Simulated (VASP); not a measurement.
A run of VASP 6.6.1 is set up as follows.

Contents of INCAR:

```
SYSTEM = H
PREC     = Accurate       ! precision mode
ENCUT    = 500            ! plane-wave cutoff, eV
EDIFF    = 1E-6           ! SCF threshold, eV
ISMEAR   = 0              ! smearing method
SIGMA    = 0.01           ! smearing width, eV
LREAL    = .False.        ! projectors in reciprocal space
LASPH    = .True.         ! aspherical terms in the spheres
NELM     = 120            ! most SCF steps
ALGO     = Normal         ! electronic algorithm
ISIF     = 2              ! what is computed and relaxed
LWAVE    = .False.        ! write WAVECAR
LCHARG   = .True.         ! write CHGCAR
GGA      = PS             ! functional
LELF     = .True.         ! ELF
LVHAR    = .True.       
NBANDS   = 8              ! bands
GGA_COMPAT= .False.
```

File KPOINTS:

```
Automatic mesh
0
Gamma
  10 10 10
  0 0 0
```

The input POSCAR:

```
H
1.0
   -1.0305953273      1.0305953273      1.4744893318
    1.0305953273     -1.0305953273      1.4744893318
    1.0305953273      1.0305953273     -1.4744893318
H
2
Direct
    0.8726064710      0.8726064710      0.0000000000
    0.1273935290      0.1273935290      0.0000000000
```

Potentials or basis: VASP PAW PBE potentials, release 64 (H).

Command:

```sh
$ cat potpaw_PBE.64/H/POTCAR > POTCAR
$ mpirun -np 1 vasp_std > vasp.out
```

(1) What does it give for the pressure?

(2) What does it give for the largest force?

(3) What does it give for the band gap on the k mesh?

## Answers

(1) 40.1 GPa.

(2) 0.011 eV/Å.

(3) 3.68 eV (least direct gap 4.24 eV).

Caveat: the cell stands under pressure; this functional lacks dispersion, which holds the molecules together, so the pressure and a relaxed volume are unreliable; the PAW data sets were made with another functional, which shifts forces and pressure a little.

Cost: the PBEsol single point behind this (2 atoms in its input) needed 4.6 s of wall time on one MPI rank of Intel Xeon 8481C. The host was shared with other jobs.
